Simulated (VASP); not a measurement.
Input of a VASP 6.6.1 run:

The input INCAR:

```
PREC     = Accurate       # precision mode
ENCUT    = 520            # plane-wave cutoff, eV
EDIFF    = 1E-8           # SCF threshold, eV
ISMEAR   = -1             # smearing method
SIGMA    = 0.05           # smearing width, eV
LREAL    = F              # projectors in reciprocal space
LASPH    = T              # aspherical terms in the spheres
NELM     = 120            # most SCF steps
ALGO     = Normal         # electronic algorithm
ISIF     = 2              # what is computed and relaxed
LWAVE    = F              # write WAVECAR
LCHARG   = F              # write CHGCAR
GGA      = CA             # functional
LEFG     = T            
NBANDS   = 14             # bands
GGA_COMPAT= F
```

The input KPOINTS:

```
Automatic mesh
0
Gamma
  14 14 8
```

The input POSCAR:

```
Re
1.0
    2.6029010724      0.0000000000      0.0000000000
   -1.3014505362      2.2541784522      0.0000000000
    0.0000000000      0.0000000000      4.2868600000
Re
2
Direct
    0.3333333333      0.6666666667      0.2500000000
    0.6666666667      0.3333333333      0.7500000000
```

Potentials or basis: VASP PAW LDA potentials, release 64 (Re).

Command:

```console
$ cat potpaw_LDA.64/Re/POTCAR > POTCAR
$ mpirun -np 1 vasp_std > vasp.out
```

Task: Estimate the band gap on the k mesh.

Result: Zero (bands 7 and 8 overlap by 4.06 eV).

Task: Predict the pressure.

Result: 74.7 GPa.

Electric field gradients, principal values (V/Å²):
```csv
atom,least,middle,greatest (by size)
1 Re,18.559,18.560,-37.119
2 Re,18.559,18.560,-37.119
```

Caveat: the cell differs from its parent crystal (zz strain of +3 %); the stress differs along the axes, from 64 to 80 GPa; without QUAD_EFG the Cq values of the log hold for a quadrupole moment of 1 mb, not for the nuclei; spin-orbit coupling is left out, which moves the levels of the heavy elements.

The VASP run behind this (2 atoms in its input) needed 22 s of wall time on one MPI rank of Intel Xeon 8481C. The host was shared with other jobs.
